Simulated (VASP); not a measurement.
AlP:

```
Al P
1.0
     0.00000    2.73926    2.73926
     2.73926    0.00000    2.73926
     2.73926    2.73926    0.00000
Al P
1 1
Direct
  0.00000 0.00000 0.00000
  0.25000 0.25000 0.25000
```

Program: VASP 6.6.1. Alike in all runs: task single point; potentials or basis VASP PAW PBE potentials, release 64 (Al, P); no spin polarisation; cell as given; smearing gaussian 0.01 eV.

Q: Order these runs on this cell by their band gap on the k mesh, lowest first.
A. level PBEsol; k mesh 4 × 4 × 4; cutoff (eV) 500
B. level r2SCAN; k mesh 4 × 4 × 4; cutoff (eV) 550
C. level PBE; k mesh 6 × 6 × 6; cutoff (eV) 500

A: A (1.43 eV), C (1.60 eV), B (1.91 eV).

Caveats: some runs use coarse meshes.

A k mesh can miss the band edges.

Time and hardware: 3 timed runs behind this (inputs of 2 atoms) took 8.2 to 50 s of wall time each, on one MPI rank of AMD EPYC 7R13. The hosts were shared, so the times are rough.
